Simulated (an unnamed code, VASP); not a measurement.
# Two plane-wave programs on Al2Cu

INCAR

```
SYSTEM = Al2Cu
ALGO = Fast
EDIFF = 1E-7
ENCUT = 520
GGA = CA
ISIF = 2
ISMEAR = 0
LASPH = .True.
LCHARG = .False.
LREAL = .False.
LWAVE = .False.
NBANDS = 16
NELM = 100
PREC = Accurate
SIGMA = 0.15
```

Contents of KPOINTS:

```
k-points
0
Gamma
  10 10 14
  0 0 0
```

Contents of POSCAR:

```
Al2Cu
1.0
    4.3252000000      0.0000000000      0.0000000000
    0.0000000000      4.3252000000      0.0000000000
    0.0000000000      0.0000000000      2.8966000000
Al Cu
2 1
Direct
    0.5000000000      0.0000000000      0.5000000000
    0.0000000000      0.5000000000      0.5000000000
    0.0000000000      0.0000000000      0.0000000000
```

Input for the unnamed code:

```yaml
crystal:
  lattice:
    - [4.3252, 0.0, 0.0]
    - [0.0, 4.3252, 0.0]
    - [0.0, 0.0, 2.8966]
  atoms:
    - { symbol: Al, position: [0.5, 0.0, 0.5] }
    - { symbol: Al, position: [0.0, 0.5, 0.5] }
    - { symbol: Cu, position: [0.0, 0.0, 0.0] }
basis:
  ecutwfc: 520.0
kpoints:
  mp_grid: { grid: [10, 10, 14] }
hamiltonian:
  xc: lda
  pseudopotentials: { kind: paw, paw: { folder: soft_1 } }
scf:
  occupations: { method: gaussian, width: 0.15 }
output:
  forces: true
  stress: true
  eigenvalues: true
```

Alike in both runs: task single point; functional LDA; k mesh 10 × 10 × 14; occupations gaussian, width 0.15 eV; no spin polarisation.

|  | VASP | unnamed code |
| --- | --- | --- |
| version | VASP 6.6.1 | unnamed code |
| potentials or method | VASP PAW LDA potentials, release 64 (Al, Cu), cutoff 520 eV | scalar-relativistic, plane waves, PAW |
| valence electrons in the cell | 17 | 25 |

```csv
,VASP,unnamed code,unnamed code less VASP
gap on the k mesh at the Fermi level (eV),none,none,-
pressure (GPa),-11.0,-11.3,-0.37
"traceless stress, the component that is largest in VASP (GPa)",0.60,0.64,+0.039
```

LDA's correlation is that of Perdew and Zunger in VASP and of Perdew and Wang (1992) in the unnamed code. A gap of «none» marks a metal or a gap that the smearing closes. VASP's potentials hold 17 valence electrons a cell and the unnamed code's 25, so a difference there can come from the potentials and not from the codes.

Time and hardware:

|  | unnamed code | VASP |
| --- | --- | --- |
| wall time | 13 s | not given |
| run on | 2 threads | 1 core |
| processor | Arm Neoverse N1 | Intel Xeon 6975P-C (Granite Rapids) |
| launch command | `dft run input.yaml --threads 2 --pin off --max-ram 4096MiB --backend cpu --events-out ev --progress --plain --runs-dir out` | `mpirun -np 1 vasp_std > vasp.out` |

Each time is that of a single run on a host shared with other jobs, which can slow it. A time includes anything else that the run computed. The unnamed code was a development build.
